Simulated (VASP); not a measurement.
# Si (P6/mmm) in VASP: notebook

Runs on Si. Level: LDA. Tasks: single point.

All numbers are computed with VASP 6.6.1; they aren't measurements. Logs are shortened: lines on timing, memory, paths and dates and some standing lists are left out, and cuts for length are marked.

## Step 1: The cell of the first run

It takes space group P6/mmm (No. 191, hexagonal). The conventional cell has a = 2.555 Å, b = 2.555 Å, c = 2.343 Å, α = 90.00°, β = 90.00°, γ = 120.00°. Within 3.1 Å of Si (site symmetry 6/mmm) lie 8 Si at 2.34 to 2.56 Å.

This isn't the form of Si at room conditions, which is diamond.

## Step 2: Single point, LDA (strain -0.025 along x and y, -0.050 along z)

INCAR reads:

```
SYSTEM = Si
ALGO = Normal ; EDIFF = 1E-6
ENCUT = 500 ; GGA = CA
GGA_COMPAT = .False. ; ISIF = 2
ISMEAR = 0 ; LASPH = .True.
LCHARG = .False. ; LREAL = .False.
LWAVE = .False. ; NBANDS = 8
NELM = 120 ; PREC = Accurate
SIGMA = 0.15
```

KPOINTS reads:

```
k-points
0
Gamma
  24 24 20
  0 0 0
```

POSCAR reads:

```
Si
1.0
    2.5550292445      0.0000000000      0.0000000000
   -1.2775146223      2.2127202332      0.0000000000
    0.0000000000      0.0000000000      2.3430366705
Si
1
Direct
    0.0000000000      0.0000000000      0.0000000000
```

Potentials or basis: VASP PAW LDA potentials, release 64 (Si).

The run is started by

```bash
$ cat potpaw_LDA.64/Si/POTCAR > POTCAR
$ mpirun -np 1 vasp_std > vasp.out
```

OUTCAR:

```text
SYSTEM = Si
   EDIFF = 1E-6
   ENCUT = 500
   GGA = CA
   ISIF = 2
   ISMEAR = 0
   LASPH = .True.
   LREAL = .False.
   NELM = 120
   PREC = Accurate

 ion  position               nearest neighbor table
   1  0.000  0.000  0.000-

  LATTYP: Found a hexagonal cell.
 ALAT       =     2.5550292445
 C/A-ratio  =     0.9170292965

  Lattice vectors:

 A1 = (   2.5550292445,   0.0000000000,   0.0000000000)
 A2 = (  -1.2775146223,   2.2127202332,   0.0000000000)
 A3 = (   0.0000000000,   0.0000000000,   2.3430366705)

Analysis of symmetry for initial positions (statically):
=====================================================================
 Subroutine PRICEL returns:
 Original cell was already a primitive cell.

 Routine SETGRP: Setting up the symmetry group for a
 hexagonal supercell.

 Subroutine GETGRP returns: Found 24 space group operations
 (whereof 24 operations were pure point group operations)
 out of a pool of 24 trial point group operations.

The static configuration has the point symmetry D_6h.

Analysis of symmetry for dynamics (positions and initial velocities):
=====================================================================
 Subroutine PRICEL returns:
 Original cell was already a primitive cell.

 Routine SETGRP: Setting up the symmetry group for a
 hexagonal supercell.

 Subroutine GETGRP returns: Found 24 space group operations
 (whereof 24 operations were pure point group operations)
 out of a pool of 24 trial point group operations.

The dynamic configuration has the point symmetry D_6h.

 Subroutine INISYM returns: Found 24 space group operations
 (whereof 24 operations are pure point group operations),
 and found     1 'primitive' translations

----------------------------------------------------------------------------------------

                                     Primitive cell

  volume of cell :      13.2465

  direct lattice vectors                    reciprocal lattice vectors
     2.555029245  0.000000000  0.000000000     0.391384953  0.225966208  0.000000000
    -1.277514622  2.212720233  0.000000000     0.000000000  0.451932416  0.000000000
     0.000000000  0.000000000  2.343036671     0.000000000  0.000000000  0.426796564

  length of vectors
     2.555029245  2.555029245  2.343036671     0.451932416  0.451932416  0.426796564

  position of ions in fractional coordinates (direct lattice)
     0.000000000  0.000000000  0.000000000

  ion indices of the primitive-cell ions
   primitive index   ion index
                 1           1

----------------------------------------------------------------------------------------

 KPOINTS: k-points

Automatic generation of k-mesh.
 Grid dimensions read from file:
 generate k-points for:   24   24   20

 Generating k-lattice:

  Cartesian coordinates                     Fractional coordinates (reciprocal lattice)
     0.016307706  0.009415259  0.000000000     0.041666667  0.000000000  0.000000000
     0.000000000  0.018830517  0.000000000     0.000000000  0.041666667  0.000000000
     0.000000000  0.000000000  0.021339828     0.000000000  0.000000000  0.050000000

  Length of vectors
     0.018830517  0.018830517  0.021339828

  Shift w.r.t. Gamma in fractional coordinates (k-lattice)
     0.000000000  0.000000000  0.000000000

 Subroutine IBZKPT returns following result:
 ===========================================

 Found    671 irreducible k-points:

 Following reciprocal coordinates:
            Coordinates               Weight
  0.000000  0.000000  0.000000      1.000000
  0.041667 -0.000000  0.000000      6.000000
  0.083333 -0.000000  0.000000      6.000000
  0.125000  0.000000  0.000000      6.000000
  0.166667  0.000000  0.000000      6.000000
  0.208333  0.000000  0.000000      6.000000
[... 16 lines left out ...]
  0.416667  0.041667  0.000000     12.000000
  0.458333  0.041667  0.000000     12.000000
 [... further k-points ...]
   k-points           NKPTS =    671   k-points in BZ     NKDIM =    671   number of bands    NBANDS=      8
   number of dos      NEDOS =    301   number of ions     NIONS =      1
   total plane-waves  NPLWV =   7200
   dimension x,y,z NGX =    20 NGY =   20 NGZ =   18
   dimension x,y,z NGXF=    40 NGYF=   40 NGZF=   36
   ions per type =               1
   NGX,Y,Z   is equivalent  to a cutoff of  13.01, 13.01, 12.77 a.u.
   NGXF,Y,Z  is equivalent  to a cutoff of  26.03, 26.03, 25.54 a.u.
 SYSTEM =  Si
   PREC   = accura    normal or accurate (medium, high low for compatibility)
   ISTART =      0    job   : 0-new  1-cont  2-samecut
   ICHARG =      2    charge: 1-file 2-atom 10-const
   ISPIN  =      1    spin polarized calculation?
   LNONCOLLINEAR =      F non collinear calculations
   LSORBIT =      F    spin-orbit coupling
   LASPH  =      T    aspherical Exc in radial PAW
   ENCUT  =  500.0 eV  36.75 Ry    6.06 a.u.   4.66  4.66  4.27*2*pi/ulx,y,z
   NELM   =    120;   NELMIN=  2; NELMDL= -5     # of ELM steps
   EDIFF  = 0.1E-05   stopping-criterion for ELM
   LREAL  =      F    real-space projection
[... 7 lines left out ...]
   TEBEG  =    0.0;   TEEND  =   0.0 temperature during run
   PSTRESS=    0.0 pullay stress
   NELECT =       4.0000    total number of electrons
   NUPDOWN=      -1.0000    fix difference up-down
   EMIN   =  10.00;   EMAX   =-10.00  energy-range for DOS
   EFERMI =   0.00;   METHOD = LEGACY
   ISMEAR =     0;   SIGMA  =   0.15  broadening in eV -4-tet -1-fermi 0-gaus
   EFERMI_NEDOS =   21; number of points for ismear=-14 and -15
   IALGO  =     38    algorithm
   IMIX   =      4    mixing-type and parameters
     AMIX     =   0.40;   BMIX     =  1.00
     AMIX_MAG =   1.60;   BMIX_MAG =  1.00
  volume/ion in A,a.u.               =      13.25        89.39
  Fermi-wavevector in a.u.,A,eV,Ry     =   1.098317  2.075518 16.412709  1.206300
  Thomas-Fermi vector in A             =   2.234692
   LORBIT       =      0    0 simple, 1 ext, 2 COOP (PROOUT), +10 PAW based schemes
   GGA     = CA    functional components
   LHFCALC =     F    Hartree Fock is set to
   AEXX    =    0.0000 exact exchange contribution
   IVDW    =     0    specifies the selected vdW correction
   LEPSILON=     F    determine dielectric tensor
   LRPA    =     F    only Hartree local field effects (RPA)
 non-spin polarized calculation
 Gauss-broadening in eV      SIGMA  =   0.15
  energy-cutoff  :      500.00
  volume of cell :       13.25
 maximum number of plane-waves:       351
 NGX is ok and might be reduce to    20

 number of electron       4.0000000 magnetization

 Free energy of the ion-electron system (eV)
  ---------------------------------------------------
  ext. energy  EPLUGINS =         0.00000000
  ---------------------------------------------------
  free energy    TOTEN  =        -5.67820185 eV

  energy without entropy =       -5.67417664  energy(sigma->0) =       -5.67618925

 E-fermi :  11.0771     XC(G=0): -11.5633

 val. band max:       11.0753068439   @ k =   0.3750   0.2500   0.4000
 cond. band min:      11.0967087434   @ k =   0.2500   0.0417   0.0500
 fundamental gap:      0.0214018996
 Fermi energy:        11.0770848837

 k-point     1 :       0.0000    0.0000    0.0000
  band No.  band energies     occupation
      1      -3.9741      2.00000
      2      18.8921      0.00000
      3      20.6106      0.00000
      4      21.8723      0.00000
      5      21.8723      0.00000
      6      23.4101      0.00000
      7      23.4101      0.00000
      8      29.1069      0.00000

 k-point     2 :       0.0417   -0.0000    0.0000
  band No.  band energies     occupation
      1      -3.9229      2.00000
      2      18.6735      0.00000
      3      20.6528      0.00000
      4      21.3786      0.00000
      5      21.4000      0.00000
      6      23.5571      0.00000
      7      23.9916      0.00000
      8      29.6818      0.00000

 k-point     3 :       0.0833   -0.0000    0.0000
  band No.  band energies     occupation
      1      -3.7693      2.00000
      2      17.9319      0.00000
      3      20.5692      0.00000
      4      20.6041      0.00000
      5      20.7791      0.00000
      6      23.7623      0.00000
      7      25.0641      0.00000
      8      31.0908      0.00000

 k-point     4 :       0.1250    0.0000    0.0000
  band No.  band energies     occupation
      1      -3.5136      2.00000
      2      16.6625      0.00000
      3      19.7773      0.00000
      4      19.9871      0.00000
      5      20.9896      0.00000
      6      23.9794      0.00000
      7      26.2931      0.00000
      8      32.6486      0.00000

 k-point     5 :       0.1667    0.0000    0.0000
  band No.  band energies     occupation
      1      -3.1564      2.00000
      2      15.1091      0.00000
      3      19.0529      0.00000
      4      19.5117      0.00000
      5      21.2838      0.00000
      6      24.2684      0.00000
      7      27.6257      0.00000
      8      33.6686      0.00000

 k-point     6 :       0.2083    0.0000    0.0000
  band No.  band energies     occupation
      1      -2.6982      2.00000
      2      13.4666      0.00000
      3      18.4079      0.00000
      4      19.0891      0.00000
      5      21.6614      0.00000
      6      24.6609      0.00000
      7      29.0457      0.00000
      8      34.4656      0.00000

 k-point     7 :       0.2500    0.0000    0.0000
  band No.  band energies     occupation
      1      -2.1399      2.00000
      2      11.8239      0.00000
      3      17.8467      0.00000
      4      18.6968      0.00000
      5      22.1215      0.00000
      6      25.1647      0.00000
      7      30.5414      0.00000
      8      33.7806      0.00000

 k-point     8 :       0.2917    0.0000    0.0000
  band No.  band energies     occupation
      1      -1.4826      2.00000
      2      10.2211      2.00000
      3      17.3709      0.00000
      4      18.3405      0.00000
      5      22.6624      0.00000
      6      25.7766      0.00000
      7      32.0980      0.00000
      8      32.5260      0.00000

 k-point     9 :       0.3333    0.0000    0.0000
  band No.  band energies     occupation
      1      -0.7277      2.00000
      2       8.6787      2.00000
      3      16.9811      0.00000
      4      18.0314      0.00000
      5      23.2814      0.00000
      6      26.4878      0.00000
      7      31.2956      0.00000
      8      33.6915      0.00000

 k-point    10 :       0.3750    0.0000    0.0000
  band No.  band energies     occupation
      1       0.1228      2.00000
      2       7.2088      2.00000
      3      16.6779      0.00000
      4      17.7804      0.00000
      5      23.9725      0.00000
      6      27.2827      0.00000
      7      30.1135      0.00000
      8      34.0873      0.00000
[... 78 lines left out ...]
 k-point    18 :       0.2083    0.0417    0.0000
  band No.  band energies     occupation
      1      -2.3934      2.00000
      2      12.6718      0.00000
      3      17.0162      0.00000
      4      19.9426      0.00000
      5      21.9126      0.00000
      6      24.9417      0.00000
      7      29.5533      0.00000
      8      34.4011      0.00000

 k-point    19 :       0.2500    0.0417    0.0000
  band No.  band energies     occupation
      1      -1.7856      2.00000
      2      11.0490      1.20900
      3      16.4984      0.00000
      4      19.5981      0.00000
      5      22.4132      0.00000
      6      25.4943      0.00000
      7      31.0351      0.00000
      8      33.1594      0.00000

 k-point    20 :       0.2917    0.0417    0.0000
  band No.  band energies     occupation
      1      -1.0795      2.00000
      2       9.4760      2.00000
      3      16.0663      0.00000
      4      19.2835      0.00000
      5      22.9934      0.00000
      6      26.1539      0.00000
      7      31.9232      0.00000
      8      32.5564      0.00000

 k-point    21 :       0.3333    0.0417    0.0000
  band No.  band energies     occupation
      1      -0.2766      2.00000
      2       7.9694      2.00000
      3      15.7195      0.00000
      4      19.0155      0.00000
      5      23.6491      0.00000
      6      26.9076      0.00000
      7      30.7203      0.00000
      8      33.9089      0.00000

 k-point    22 :       0.3750    0.0417    0.0000
  band No.  band energies     occupation
      1       0.6205      2.00000
      2       6.5397      2.00000
      3      15.4585      0.00000
      4      18.8057      0.00000
      5      24.3708      0.00000
      6      27.7332      0.00000
      7      29.5763      0.00000
      8      33.5876      0.00000

 k-point    23 :       0.4167    0.0417    0.0000
  band No.  band energies     occupation
      1       1.6063      2.00000
      2       5.1969      2.00000
      3      15.2841      0.00000
      4      18.6619      0.00000
      5      25.1297      0.00000
      6      28.5304      0.00000
      7      28.5790      0.00000
      8      32.6394      0.00000

 k-point    24 :       0.4583    0.0417    0.0000
  band No.  band energies     occupation
      1       2.6467      2.00000
      2       3.9774      2.00000
      3      15.1967      0.00000
      4      18.5890      0.00000
      5      25.7925      0.00000
      6      27.7226      0.00000
      7      29.2636      0.00000
      8      31.8717      0.00000

 [... further k-points ...]

------------------------ aborting loop because EDIFF is reached ----------------------------------------

  FORCE on cell =-STRESS in cart. coord.  units (eV):
  Direction    XX          YY          ZZ          XY          YZ          ZX
  --------------------------------------------------------------------------------------
  -------------------------------------------------------------------------------------
  Total        0.9108336      0.9108336      1.7645285     -0.0000000     -0.0000000      0.0000000
  in kB      110.1661476    110.1661476    213.4213097     -0.0000000     -0.0000000      0.0000000
  external PRESSURE =     144.5845350 kB  Pullay stress =       0.0000000 kB

 VOLUME and BASIS-vectors are now :
 -----------------------------------------------------------------------------
  energy-cutoff  :      500.00
  volume of cell :       13.25
      direct lattice vectors                 reciprocal lattice vectors
     2.555029245  0.000000000  0.000000000     0.391384953  0.225966208  0.000000000
    -1.277514622  2.212720233  0.000000000     0.000000000  0.451932416  0.000000000
     0.000000000  0.000000000  2.343036671     0.000000000  0.000000000  0.426796564

 POSITION                                       TOTAL-FORCE (eV/Angst)
 -----------------------------------------------------------------------------------
      0.00000      0.00000      0.00000        -0.000000      0.000000      0.000000
 -----------------------------------------------------------------------------------
    total drift:                               -0.000000     -0.000000      0.000000

  FREE ENERGIE OF THE ION-ELECTRON SYSTEM (eV)
  ---------------------------------------------------
  free  energy   TOTEN  =        -5.6782018520 eV

  energy  without entropy=       -5.6741766417  energy(sigma->0) =       -5.67618925
```

It took 29 s on 1 thread of Intel Xeon 8481C, shared host; peak memory 0.16 GiB.

Results:

- Free energy: -5.6782 eV
- Pressure: 14.5 GPa
- Band gap on the k mesh: zero (bands 2 and 3 overlap by 12.99 eV)

Stress tensor (GPa, compression positive):
```
11.02  0.00  0.00
 0.00 11.02  0.00
 0.00  0.00 21.34
```

Levels at points of the mesh, in eV from the Fermi level:
```csv
k point,band 1,band 2,band 3,band 4,band 5,band 6,band 7
"(0.00, 0.00, 0.00)",-15.05,7.82,9.53,10.80,10.80,12.33,12.33
"(0.50, 0.00, 0.00)",-8.12,-7.51,5.21,6.37,14.82,16.46,18.28
"(0.00, 0.00, 0.50)",-9.29,-7.88,15.19,15.19,15.56,15.56,16.70
"(0.50, 0.00, 0.50)",-2.92,-2.47,-1.40,1.03,9.62,12.45,13.42
```

Caveat: the cell differs from its parent crystal (strain -0.025 along x and y, -0.050 along z); the stress differs along the axes, from 11 to 21 GPa.

(Part 1 of 2 ends here.)

The gap in the log of VASP goes by the Fermi energy; the results here count the filled bands.